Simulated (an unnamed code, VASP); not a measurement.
PbS in VASP and in the unnamed code

```xyz
4
Lattice="2.9405 -2.9000 0.0000 2.9405 2.9000 0.0000 -1.0800 0.0000 11.8264" Properties=species:S:1:pos:R:3 pbc="T T T"
Pb    3.8740    0.0000    7.5261
Pb    0.9270    0.0000    4.3003
S     0.9319    0.0000    7.0793
S     3.8690    0.0000    4.7471
```

Change from the starting cell: zz strain of +1 %.

Alike in both runs: task single point; functional PBEsol; k mesh 7 × 7 × 3; occupations fermi-dirac, width 0.01 eV; no spin polarisation.

|  | VASP | unnamed code |
| --- | --- | --- |
| version | VASP 6.6.1 | unnamed code |
| potentials or method | VASP PAW PBE potentials, release 64 (Pb_d, S), cutoff 520 eV | all-electron LAPW, scalar-relativistic |

|  | VASP | unnamed code | unnamed code less VASP |
| --- | --- | --- | --- |
| gap on the k mesh at the Fermi level (eV) | 1.23 | 1.24 | +0.003 |
| rms of the force components (eV/Å) | 0.330 | 0.330 | +0.0002 |

VASP's potentials were made for PBE, not for PBEsol. Atom by atom the forces differ by 0.001 eV/Å (rms over components). The unnamed code ran all-electron here, and VASP with PAW potentials.

Neither program's run includes spin-orbit coupling.

Cost of the runs:

- unnamed code: 120 s of wall time on 1 thread of an Arm Neoverse V1, started by `dft run input.yaml --threads 1 --pin off --max-ram 6144MiB --backend cpu --events-out ev --progress --plain --runs-dir out`.

Each time is that of a single run on a shared host, so it is rough. A run may also have computed things that aren't shown. The unnamed code was a development build.
